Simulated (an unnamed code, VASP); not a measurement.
## ZnS: VASP beside the unnamed code

The input INCAR:

```
PREC = Accurate ; ENCUT = 400
EDIFF = 1E-6 ; ISMEAR = 0
SIGMA = 0.05 ; LREAL = F
LASPH = T ; NELM = 120
ALGO = Normal ; ISIF = 2
LWAVE = F ; LCHARG = F
LDIPOL = T ; IDIPOL = 3
DIPOL = 0.5 0.5 0.441 ; GGA = PE
IVDW = 12 ; NBANDS = 126
GGA_COMPAT = F ; NELMDL = -8
```

The input KPOINTS:

```
Automatic mesh
0
Gamma
  3 3 1
```

The input POSCAR:

```
ZnS
1.0
    7.6016913818      0.0000000000      0.0000000000
   -3.8008456909      6.5832578483      0.0000000000
    0.0000000000      0.0000000000     25.9592994003
S Zn
12 12
Direct
    0.5000000000      0.0000000000      0.3081747268
    0.5000000000      0.5000000000      0.3081747268
    0.0000000000      0.0000000000      0.3081747268
    0.0000000000      0.5000000000      0.3081747268
    0.6666666667      0.8333333333      0.4277225413
    0.6666666667      0.3333333333      0.4277225413
    0.1666666667      0.8333333333      0.4277225413
    0.1666666667      0.3333333333      0.4277225413
    0.8614813944      0.6424906322      0.5453958673
    0.8475230655      0.1537348221      0.5508682740
    0.3659707875      0.6360260097      0.6041888032
    0.3571224362      0.1387451449      0.5454610712
    0.1666666667      0.8333333333      0.3380616804
    0.1666666667      0.3333333333      0.3380616804
    0.6666666667      0.8333333333      0.3380616804
    0.6666666667      0.3333333333      0.3380616804
    0.3325320561      0.6676846669      0.4565397368
    0.3351497613      0.1675634115      0.4534835797
    0.8323371401      0.6647459243      0.4535234213
    0.8327130411      0.1672846304      0.4546851322
    0.5334100500      0.4653696975      0.5791632431
    0.4866316959     -0.0932910213      0.5444201069
    0.0968943675      0.5162276357      0.5436597478
    0.0167547891     -0.0190536647      0.5641905290
```

Input for the unnamed code:

```yaml
crystal:
  lattice:
    - [7.6016913818, 0.0, 0.0]
    - [-3.8008456909, 6.5832578483, 0.0]
    - [0.0, 0.0, 25.9592994003]
  atoms:
    - { symbol: S, position: [0.5, 0.0, 0.3081747268] }
    - { symbol: S, position: [0.5, 0.5, 0.3081747268] }
    - { symbol: S, position: [0.0, 0.0, 0.3081747268] }
    - { symbol: S, position: [0.0, 0.5, 0.3081747268] }
    - { symbol: Zn, position: [0.1666666667, 0.8333333333, 0.3380616804] }
    - { symbol: Zn, position: [0.1666666667, 0.3333333333, 0.3380616804] }
    - { symbol: Zn, position: [0.6666666667, 0.8333333333, 0.3380616804] }
    - { symbol: Zn, position: [0.6666666667, 0.3333333333, 0.3380616804] }
    - { symbol: S, position: [0.6666666667, 0.8333333333, 0.4277225413] }
    - { symbol: S, position: [0.6666666667, 0.3333333333, 0.4277225413] }
    - { symbol: S, position: [0.1666666667, 0.8333333333, 0.4277225413] }
    - { symbol: S, position: [0.1666666667, 0.3333333333, 0.4277225413] }
    - { symbol: Zn, position: [0.3325320561, 0.6676846669, 0.4565397368] }
    - { symbol: Zn, position: [0.3351497613, 0.1675634115, 0.4534835797] }
    - { symbol: Zn, position: [0.8323371401, 0.6647459243, 0.4535234213] }
    - { symbol: Zn, position: [0.8327130411, 0.1672846304, 0.4546851322] }
    - { symbol: S, position: [0.8614813944, 0.6424906322, 0.5453958673] }
    - { symbol: S, position: [0.8475230655, 0.1537348221, 0.550868274] }
    - { symbol: S, position: [0.3659707875, 0.6360260097, 0.6041888032] }
    - { symbol: S, position: [0.3571224362, 0.1387451449, 0.5454610712] }
    - { symbol: Zn, position: [0.53341005, 0.4653696975, 0.5791632431] }
    - { symbol: Zn, position: [0.4866316959, -0.0932910213, 0.5444201069] }
    - { symbol: Zn, position: [0.0968943675, 0.5162276357, 0.5436597478] }
    - { symbol: Zn, position: [0.0167547891, -0.0190536647, 0.564190529] }
basis:
  ecutwfc: 420
kpoints:
  mp_grid: { grid: [3, 3, 1] }
hamiltonian:
  xc: pbe
  dispersion: d3bj
scf:
  occupations: { method: gaussian, width: 0.05 }
output:
  forces: true
  eigenvalues: true
  write_density: true
  volumetric_format: npy
efield:
  axis: 3
  dipole_correction: true
  ramp_width: 0.04
```

Alike in both runs: task single point; functional PBE; dispersion D3(BJ); k mesh 3 × 3 × 1; occupations gaussian, width 0.05 eV; no spin polarisation.

|  | VASP | unnamed code |
| --- | --- | --- |
| version | VASP 6.6.1 | unnamed code |
| potentials or method | VASP PAW PBE potentials, release 64 (S, Zn), cutoff 400 eV | scalar-relativistic, plane waves, PAW |
| valence electrons in the cell | 216 | 216 |

```tsv
	VASP	unnamed code	unnamed code less VASP
gap on the k mesh at the Fermi level (eV)	none	none	-
rms of the force components (eV/Å)	0.333	0.334	+0.0009
```

A gap of «none» marks a metal or a gap that the smearing closes.

Run times:

|  | VASP | unnamed code |
| --- | --- | --- |
| wall time | not given | 20 s |
| run on | 1 core | 4 threads |
| processor | Intel Xeon Platinum 8259CL (Skylake/Cascade Lake) | Intel Xeon 6975P-C (Granite Rapids) |
| launch command | `mpirun -np 1 vasp_std > vasp.out` | `dft run input.yaml --threads 4 --pin off --max-ram 10240MiB --backend cpu --events-out ev --progress --plain --runs-dir out` |

Each run was timed once on a shared host, so it is rough. A run may also have computed things that aren't shown. The unnamed code was a development build. These times show the scale of the cost.
